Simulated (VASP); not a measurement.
# CuO (P4/nmm) in VASP: a series of runs, part 2 of 2

VASP 6.6.1.

## (3) Single point, PBE+U, collinear spin, ferromagnetic start

INCAR reads:

```
ALGO     = Normal         # electronic algorithm
EDIFF    = 1E-6           # SCF threshold, eV
ENCUT    = 600            # plane-wave cutoff, eV
GGA      = PE             # functional
GGA_COMPAT= False        
ISIF     = 2              # what is computed and relaxed
ISMEAR   = 0              # smearing method
ISPIN    = 2              # spin polarisation
LASPH    = True           # aspherical terms in the spheres
LCHARG   = False          # write CHGCAR
LDAU     = True           # DFT+U
LDAUJ    = 0 0          
LDAUL    = 2 -1           # shell
LDAUPRINT= 1            
LDAUTYPE = 2            
LDAUU    = 2 0            # U, eV
LMAXMIX  = 4              # l up to which the mixer works
LORBIT   = 11             # projections on sites
LREAL    = False          # projectors in reciprocal space
LWAVE    = False          # write WAVECAR
MAGMOM   = 0.49 0.49 0.59 0.59 # initial moments
NBANDS   = 29             # bands
NELM     = 200            # most SCF steps
PREC     = Accurate       # precision mode
SIGMA    = 0.05           # smearing width, eV
```

KPOINTS reads:

```
k-points
0
Gamma
  6 6 4
```

POSCAR reads:

```
CuO
1.0
    3.1754955000      0.0000000000      0.0000000000
    0.0000000000      3.1754955000      0.0000000000
    0.0000000000      0.0000000000      4.6495318700
Cu O
2 2
Direct
    0.0000000000      0.0000000000      0.0000000000
    0.5000000000      0.5000000000      0.0000000000
    0.5000000000      0.0000000000      0.2670000000
    0.0000000000      0.5000000000      0.7330000000
```

Potentials or basis: VASP PAW PBE potentials, release 64 (Cu, O).

Command:

```console
$ cat potpaw_PBE.64/Cu/POTCAR potpaw_PBE.64/O/POTCAR > POTCAR
$ mpirun -np 1 vasp_std > vasp.out
```

OUTCAR:

```text
EDIFF = 1E-6
   ENCUT = 600
   GGA = PE
   ISIF = 2
   ISMEAR = 0
   ISPIN = 2
   LASPH = True
   LORBIT = 11
   LREAL = False
   NELM = 200
   PREC = Accurate

 ion  position               nearest neighbor table
   1  0.000  0.000  0.000-   3 2.02   4 2.02   4 2.02   3 2.02   2 2.25   2 2.25   2 2.25   2 2.25

   2  0.500  0.500  0.000-   3 2.02   4 2.02   3 2.02   4 2.02   1 2.25   1 2.25   1 2.25   1 2.25

[... 1842 lines left out ...]
  energy-cutoff  :      600.00
  volume of cell :       46.88
      direct lattice vectors                 reciprocal lattice vectors
     3.175495500  0.000000000  0.000000000     0.314911484  0.000000000  0.000000000
     0.000000000  3.175495500  0.000000000     0.000000000  0.314911484  0.000000000
     0.000000000  0.000000000  4.649531870     0.000000000  0.000000000  0.215075416

 POSITION                                       TOTAL-FORCE (eV/Angst)
 -----------------------------------------------------------------------------------
      0.00000      0.00000      0.00000         0.000000      0.000000      0.000000
      1.58775      1.58775      0.00000         0.000000     -0.000000      0.000000
      1.58775      0.00000      1.24143        -0.000000      0.000000     -0.826350
      0.00000      1.58775      3.40811        -0.000000      0.000000      0.826350
 -----------------------------------------------------------------------------------
    total drift:                                0.000000      0.000000     -0.000000

  FREE ENERGIE OF THE ION-ELECTRON SYSTEM (eV)
  ---------------------------------------------------
  free  energy   TOTEN  =       -14.8556735618 eV

  energy  without entropy=      -14.8523820120  energy(sigma->0) =      -14.85402779

 total charge

# of ion       s       p       d       tot
------------------------------------------
    1        0.414   0.489   9.253  10.155
    2        0.414   0.489   9.253  10.155
    3        1.587   3.261   0.000   4.847
    4        1.587   3.261   0.000   4.847
--------------------------------------------------
tot          4.000   7.499  18.505  30.005

 magnetization (x)

# of ion       s       p       d       tot
------------------------------------------
    1       -0.018  -0.007   0.458   0.433
    2       -0.018  -0.007   0.458   0.433
    3        0.006   0.492   0.000   0.498
    4        0.006   0.492   0.000   0.498
--------------------------------------------------
tot         -0.024   0.971   0.916   1.863
```

stdout:

```text
POSCAR found type information on POSCAR CuO
 POSCAR found :  2 types and       4 ions
 scaLAPACK will be used
 LDA part: xc-table for (Slater+PW92), standard interpolation
 POSCAR, INCAR and KPOINTS ok, starting setup
 FFT: planning ... GRIDC
 FFT: planning ... GRID_SOFT
 FFT: planning ... GRID
 WAVECAR not read
 entering main loop
```

It took 2.4 min on 1 thread of Intel Xeon 8481C, shared host; peak memory 0.24 GiB.

What came out:

```yaml
Free_energy: -14.8557 eV
Pressure: 16.3 GPa
Largest_force: 0.826 eV/Å
Band_gap_on_the_k_mesh: zero (filled and empty bands overlap)
Net_moment: 2.00 μB per cell
Site_moments: Cu +0.43; O +0.50 μB
Valence_electrons_inside_the_program's_atomic_spheres: Cu 10.15; O 4.85
```

Forces on the atoms (eV/Å):
```
Cu   0.000  0.000  0.000
Cu   0.000  0.000  0.000
O    0.000  0.000 -0.826
O    0.000  0.000  0.826
```

Levels at points of the mesh, in eV from the Fermi level:
Spin up:
| k point | band 16 | band 17 | band 18 | band 19 | band 20 | band 21 |
| --- | --- | --- | --- | --- | --- | --- |
| (0.00, 0.00, 0.00) | -0.72 | -0.13 | -0.13 | 1.13 | 6.52 | 11.10 |
| (0.50, 0.00, 0.00) | -0.84 | -0.57 | -0.57 | 5.20 | 5.20 | 10.73 |
| (0.50, 0.50, 0.00) | -2.10 | -1.04 | -1.04 | 5.57 | 5.57 | 9.22 |
| (0.00, 0.00, 0.50) | -1.21 | -0.31 | -0.31 | 2.64 | 5.70 | 11.08 |
| (0.50, 0.00, 0.50) | -0.54 | -0.46 | -0.46 | 5.08 | 5.08 | 9.74 |
| (0.50, 0.50, 0.50) | -2.38 | -0.91 | -0.91 | 6.46 | 6.46 | 9.20 |
Spin down:
| k point | band 12 | band 13 | band 14 | band 15 | band 16 | band 17 | band 18 | band 19 | band 20 | band 21 |
| --- | --- | --- | --- | --- | --- | --- | --- | --- | --- | --- |
| (0.00, 0.00, 0.00) | -1.43 | -0.79 | -0.79 | -0.67 | 0.07 | 0.92 | 0.92 | 1.48 | 6.64 | 11.27 |
| (0.50, 0.00, 0.00) | -2.57 | -2.33 | -2.33 | -0.02 | -0.02 | 0.40 | 0.40 | 5.69 | 5.69 | 10.84 |
| (0.50, 0.50, 0.00) | -2.09 | -1.51 | -1.51 | -1.39 | -1.39 | -0.39 | -0.39 | 5.85 | 5.85 | 9.62 |
| (0.00, 0.00, 0.50) | -1.43 | -0.67 | -0.65 | -0.65 | -0.45 | 0.72 | 0.72 | 3.17 | 5.87 | 11.27 |
| (0.50, 0.00, 0.50) | -2.56 | -2.42 | -2.42 | 0.40 | 0.40 | 0.45 | 0.45 | 5.48 | 5.48 | 10.00 |
| (0.50, 0.50, 0.50) | -2.49 | -1.74 | -1.74 | -1.51 | -1.51 | -0.24 | -0.24 | 6.81 | 6.81 | 9.64 |

Eigenvalues of the final occupation matrices:
```tsv
site	spin	trace	eigenvalues
site 1 d	1	4.87	0.97 0.97 0.98 0.98 0.98
site 1 d	2	4.41	0.83 0.83 0.91 0.91 0.92
site 2 d	1	4.87	0.97 0.97 0.98 0.98 0.98
site 2 d	2	4.41	0.83 0.83 0.91 0.91 0.92
```

Caveat: the stress differs along the axes, from -7 to 28 GPa. The state reached can hang on the start; a lower one may exist.
